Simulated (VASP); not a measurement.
# SnO2 (Cm) in VASP: further runs

SnO2 is run at these levels: PBE+D3(BJ); tasks: single point.

All numbers are computed with VASP 6.6.1; they aren't measurements. Logs are shortened: lines on timing, memory, paths and dates and some standing lists are left out, and cuts for length are marked.

## (1) The cell of the first run

It takes space group Cm (No. 8, monoclinic). Conventional cell: a = 5.607 Å, b = 3.237 Å, c = 4.680 Å, α = 90.00°, β = 113.54°, γ = 90.00°. Sn (site symmetry m) has 6 O at 2.03 to 2.26 Å within 2.7 Å. O (site symmetry m) has 3 Sn at 2.05 to 2.26 Å and 3 O at 2.68 to 2.75 Å within 2.8 Å. O (site symmetry m) has 3 Sn at 2.03 to 2.16 Å and 3 O at 2.68 to 2.75 Å within 2.8 Å.

## (2) Single point, PBE+D3(BJ) (atoms displaced along several vibrational modes)

INCAR

```
ALGO = Normal
EDIFF = 1E-6
ENCUT = 520
GGA = PE
ISIF = 2
ISMEAR = 0
IVDW = 12
LASPH = T
LCHARG = F
LREAL = F
LWAVE = F
NBANDS = 64
NELM = 60
PREC = Accurate
SIGMA = 0.05
```

KPOINTS

```
k-points
0
Gamma
  6 6 6
```

POSCAR

```
SnO2
1.0
    3.2373377712      1.8690778337      4.2908446647
   -3.2373377712      1.8690778337      4.2908446647
    0.0000000000     -3.7381556673      4.2908446647
Sn O
4 8
Direct
    0.8599645578      0.8671861082      0.8671861078
    0.3599997997      0.3671852780      0.8671900562
    0.3599997997      0.8671900566      0.3671852777
    0.8599785454      0.3671902281      0.3671902278
    0.1451301449      0.6091627889      0.6091627847
    0.6451499791      0.1092229961      0.6091883187
    0.6451499791      0.6091883229      0.1092229919
    0.6200220514      0.6025949901      0.6025949968
    0.1451389511      0.1092108557      0.1092108515
    0.1200680818      0.1025396467      0.6025570374
    0.1200680818      0.6025570306      0.1025396534
    0.6200753126      0.1025680515      0.1025680583
```

Potentials or basis: VASP PAW PBE potentials, release 64 (Sn_d, O).

Launch:

```console
$ cat potpaw_PBE.64/Sn_d/POTCAR potpaw_PBE.64/O/POTCAR > POTCAR
$ mpirun -np 1 vasp_std > vasp.out
```

OUTCAR:

```text
EDIFF = 1E-6
   ENCUT = 520
   GGA = PE
   ISIF = 2
   ISMEAR = 0
   IVDW = 12
   LASPH = T
   LREAL = F
   NELM = 60
   PREC = Accurate
 IVDW          = 12

 ion  position               nearest neighbor table
   1  0.860  0.867  0.867-  12 2.03   7 2.05   6 2.05  10 2.16  11 2.16   5 2.26   2 3.24   3 3.24
                             4 3.24   4 3.24   3 3.24   2 3.24
   2  0.360  0.367  0.867-  11 2.03   9 2.05   5 2.05   8 2.16  12 2.16   6 2.26   1 3.24   4 3.24
                             3 3.24   3 3.24   4 3.24   1 3.24
   3  0.360  0.867  0.367-  10 2.03   9 2.05   5 2.05   8 2.16  12 2.16   7 2.26   1 3.24   4 3.24
                             2 3.24   2 3.24   4 3.24   1 3.24
   4  0.860  0.367  0.367-   8 2.03   6 2.05   7 2.05  11 2.16  10 2.16   9 2.26   2 3.24   3 3.24
                             1 3.24   1 3.24   3 3.24   2 3.24
   5  0.145  0.609  0.609-   3 2.05   2 2.05   1 2.26
   6  0.645  0.109  0.609-   4 2.05   1 2.05   2 2.26
   7  0.645  0.609  0.109-   4 2.05   1 2.05   3 2.26
   8  0.620  0.603  0.603-   4 2.03   2 2.16   3 2.16
   9  0.145  0.109  0.109-   2 2.05   3 2.05   4 2.26
  10  0.120  0.103  0.603-   3 2.03   1 2.16   4 2.16
  11  0.120  0.603  0.103-   2 2.03   1 2.16   4 2.16
  12  0.620  0.103  0.103-   1 2.03   3 2.16   2 2.16

  LATTYP: Found a trigonal (rhomboedric) cell.
 ALAT       =     5.6907957027
 COS(alpha) =     0.3527679204

  Lattice vectors:

 A1 = (   3.2373377712,   1.8690778337,   4.2908446647)
 A2 = (  -3.2373377712,   1.8690778337,   4.2908446647)
 A3 = (   0.0000000000,  -3.7381556673,   4.2908446647)

Analysis of symmetry for initial positions (statically):
=====================================================================
 Subroutine PRICEL returns:
 Original cell was already a primitive cell.

 Routine SETGRP: Setting up the symmetry group for a
 trigonal (rhombohedral) supercell.

 Subroutine GETGRP returns: Found  2 space group operations
 (whereof  2 operations were pure point group operations)
 out of a pool of 12 trial point group operations.

The static configuration has the point symmetry C_1h.

Analysis of symmetry for dynamics (positions and initial velocities):
=====================================================================
 Subroutine PRICEL returns:
 Original cell was already a primitive cell.

 Routine SETGRP: Setting up the symmetry group for a
 trigonal (rhombohedral) supercell.

 Subroutine GETGRP returns: Found  2 space group operations
 (whereof  2 operations were pure point group operations)
 out of a pool of 12 trial point group operations.

The dynamic configuration has the point symmetry C_1h.

[... 134 lines left out ...]
   EFERMI_NEDOS =   21; number of points for ismear=-14 and -15
   IALGO  =     38    algorithm
   IMIX   =      4    mixing-type and parameters
     AMIX     =   0.40;   BMIX     =  1.00
     AMIX_MAG =   1.60;   BMIX_MAG =  1.00
  volume/ion in A,a.u.               =      12.98        87.60
  Fermi-wavevector in a.u.,A,eV,Ry     =   1.430813  2.703844 27.854188  2.047225
  Thomas-Fermi vector in A             =   2.550617
   LORBIT       =      0    0 simple, 1 ext, 2 COOP (PROOUT), +10 PAW based schemes
   GGA     = PE    functional components
   LHFCALC =     F    Hartree Fock is set to
   AEXX    =    0.0000 exact exchange contribution
   IVDW    =    12    specifies the selected vdW correction
   LEPSILON=     F    determine dielectric tensor
   LRPA    =     F    only Hartree local field effects (RPA)
 non-spin polarized calculation
 Gauss-broadening in eV      SIGMA  =   0.05
  energy-cutoff  :      520.00
  volume of cell :      155.78
 maximum number of plane-waves:      4212
   NGX = 21   NGY = 21   NGZ = 21

 number of electron     103.9999967 magnetization

 Free energy of the ion-electron system (eV)
  ---------------------------------------------------
  ext. energy  EPLUGINS =         0.00000000
  ---------------------------------------------------
  free energy    TOTEN  =       -72.19072212 eV

  energy without entropy =      -72.19072212  energy(sigma->0) =      -72.19072212

 E-fermi :   5.1061     XC(G=0): -10.7273

 val. band max:        4.8743389976   @ k =   0.0000   0.0000   0.0000
 cond. band min:       6.4031514265   @ k =   0.0000   0.0000   0.0000
 fundamental gap:      1.5288124289
 Fermi energy:         5.1060899113

 k-point     1 :       0.0000    0.0000    0.0000
  band No.  band energies     occupation
      1     -15.9851      2.00000
      2     -15.9638      2.00000
      3     -15.9631      2.00000
      4     -15.3906      2.00000
      5     -15.2187      2.00000
      6     -15.1518      2.00000
[... 1597 lines left out ...]
     63      14.1424      0.00000
     64      14.8327      0.00000

 [... further k-points ...]

------------------------ aborting loop because EDIFF is reached ----------------------------------------

 Edisp (eV)   -2.41298

 E8    (eV) :    -0.9594

  FORCE on cell =-STRESS in cart. coord.  units (eV):
  Direction    XX          YY          ZZ          XY          YZ          ZX
  --------------------------------------------------------------------------------------
  -------------------------------------------------------------------------------------
  Total       2.97298     2.57922     1.83201     0.34100     0.62172     1.07685
  in kB      30.57684    26.52714    18.84205     3.50715     6.39431    11.07528
  external pressure =       25.32 kB  Pullay stress =        0.00 kB

 VOLUME and BASIS-vectors are now :
 -----------------------------------------------------------------------------
  energy-cutoff  :      520.00
  volume of cell :      155.78
      direct lattice vectors                 reciprocal lattice vectors
     3.237337771  1.869077834  4.290844665     0.154447894  0.089170533  0.077684782
    -3.237337771  1.869077834  4.290844665    -0.154447894  0.089170533  0.077684782
     0.000000000 -3.738155667  4.290844665     0.000000000 -0.178341066  0.077684782

 POSITION                                       TOTAL-FORCE (eV/Angst)
 -----------------------------------------------------------------------------------
     -0.02338     -0.01350     11.13190         1.442143      0.832622      0.149967
     -0.02326     -1.88253      6.84122         1.435681      0.831526      0.147426
     -1.64195      0.92112      6.84122         1.437963      0.827573      0.147426
      1.59532      0.92106      6.84115         1.439550      0.831124      0.153232
     -1.50223     -0.86731      5.85038        -0.886189     -0.511642     -0.322462
      1.73498     -0.86726      5.85083        -0.886973     -0.513711     -0.326922
      0.11642      1.93616      5.85083        -0.888373     -0.511286     -0.326922
      0.05642      0.03257      7.83170        -0.548924     -0.316921      0.175232
      0.11631      0.06715      1.55998        -0.885852     -0.511447     -0.326070
      0.05675     -1.83638      3.54065        -0.553504     -0.319827      0.176899
     -1.56198      0.96733      3.54065        -0.553731     -0.319435      0.176899
      1.67535      0.96726      3.54085        -0.551790     -0.318576      0.175294
 -----------------------------------------------------------------------------------
    total drift:                                0.004175      0.002460     -0.000155

  FREE ENERGIE OF THE ION-ELECTRON SYSTEM (eV)
  ---------------------------------------------------
  free  energy   TOTEN  =       -74.6037004230 eV

  energy  without entropy=      -74.6037004230  energy(sigma->0) =      -74.60370042
```

Wall time 8.2 min (1 thread of Intel Xeon 6975P-C (Granite Rapids), shared host); peak memory 0.56 GiB.

What came out:

```
Free energy                : -74.6037 eV
Pressure                   : 2.5 GPa
Largest force              : 1.672 eV/Å
Band gap on the k mesh     : 1.53 eV
Dispersion energy per atom : -0.201 eV
```

Forces on the atoms (eV/Å):
```
Sn   1.442  0.833  0.150
Sn   1.436  0.832  0.147
Sn   1.438  0.828  0.147
Sn   1.440  0.831  0.153
O   -0.886 -0.512 -0.322
O   -0.887 -0.514 -0.327
O   -0.888 -0.511 -0.327
O   -0.549 -0.317  0.175
O   -0.886 -0.511 -0.326
O   -0.554 -0.320  0.177
O   -0.554 -0.319  0.177
O   -0.552 -0.319  0.175
```

Stress tensor (GPa, compression positive):
```
3.06 0.35 1.11
0.35 2.65 0.64
1.11 0.64 1.88
```

Caveat: the cell differs from its parent crystal (atoms displaced along several vibrational modes); spin-orbit coupling is left out, which moves the levels of the heavy elements; forces of over 1 eV/Å act on the atoms, so gaps and moduli don't describe the material at rest.

## (3) Single point, PBE+D3(BJ) (atoms displaced along several vibrational modes)

INCAR

```
SYSTEM = SnO2
PREC = Accurate
ENCUT = 520
EDIFF = 1E-6
ISMEAR = 0
SIGMA = 0.05
LREAL = .False.
LASPH = .True.
NELM = 80
ALGO = Normal
ISIF = 2
LWAVE = .False.
LCHARG = .True.
GGA = PE
IVDW = 12
LELF = .True.
LVHAR = .True.
NBANDS = 64
```

KPOINTS

```
regular mesh
0
Gamma
  6 6 6
  0 0 0
```

POSCAR

```
SnO2
1.0
    3.2373377715      1.8690778339      4.2908446674
   -3.2373377715      1.8690778339      4.2908446674
    0.0000000000     -3.7381556677      4.2908446674
Sn O
4 8
Direct
    0.8599586167      0.8671890786      0.8671890782
    0.3600042966      0.3671807230      0.8671923879
    0.3600042966      0.8671923882      0.3671807226
    0.8599738812      0.3671902869      0.3671902866
    0.1266759320      0.6183846759      0.6183846881
    0.6267092764      0.1184500943      0.6184071345
    0.6267092764      0.6184071223      0.1184501065
    0.6384676450      0.5933722023      0.5933721926
    0.1266924987      0.1184340736      0.1184340858
    0.1385313856      0.0933023048      0.5933461161
    0.1385313856      0.5933461258      0.0933022951
    0.6384971393      0.0933421051      0.0933420954
```

Potentials or basis: VASP PAW PBE potentials, release 64 (Sn_d, O).

Launch:

```console
$ cat potpaw_PBE.64/Sn_d/POTCAR potpaw_PBE.64/O/POTCAR > POTCAR
$ mpirun -np 1 vasp_std > vasp.out
```

Wall time 18 min (1 thread of Oxide Virtual Turin-like, shared host); peak memory 0.54 GiB.

It converged, with:

| Item | Value |
| --- | --- |
| Free energy | -74.2237 eV |
| Pressure | 3.6 GPa |
| Largest force | 2.550 eV/Å |
| Band gap on the k mesh | 1.52 eV |
| Dispersion energy per atom | -0.201 eV |

Forces in eV/Å, atoms in the order of the input:
```
Sn   2.152  1.243 -0.573
Sn   2.142  1.241 -0.575
Sn   2.146  1.235 -0.575
Sn   2.146  1.239 -0.567
O   -0.091 -0.053 -0.115
O   -0.091 -0.054 -0.120
O   -0.093 -0.052 -0.120
O   -2.050 -1.184  0.689
O   -0.091 -0.052 -0.120
O   -2.058 -1.188  0.692
O   -2.058 -1.188  0.692
O   -2.054 -1.186  0.692
```

Stress tensor (GPa, compression positive):
```
 4.92  1.89 -7.28
 1.89  2.74 -4.20
-7.28 -4.20  3.20
```

Levels at points of the mesh, in eV from the valence-band top:
```csv
k point,band 49,band 50,band 51,band 52,band 53,band 54,band 55,band 56
"(0.00, 0.00, 0.00)",-0.15,-0.02,-0.02,0.00,1.52,4.64,4.64,5.01
"(0.50, 0.00, 0.00)",-0.30,-0.30,-0.12,-0.12,4.17,4.17,5.42,5.43
"(0.00, 0.50, 0.00)",-0.45,-0.45,-0.05,-0.05,3.95,3.95,5.54,5.54
"(0.50, 0.50, 0.00)",-0.57,-0.57,-0.13,-0.13,4.36,4.36,5.57,5.57
"(0.00, 0.50, 0.50)",-0.59,-0.59,-0.23,-0.22,4.54,4.54,5.37,5.37
"(0.50, 0.50, 0.50)",-0.92,-0.90,-0.88,-0.88,3.42,5.09,5.10,5.54
```

Caveat: the cell differs from its parent crystal (atoms displaced along several vibrational modes); the cell stands under pressure; spin-orbit coupling is left out, which moves the levels of the heavy elements; forces of over 1 eV/Å act on the atoms, so gaps and moduli don't describe the material at rest.
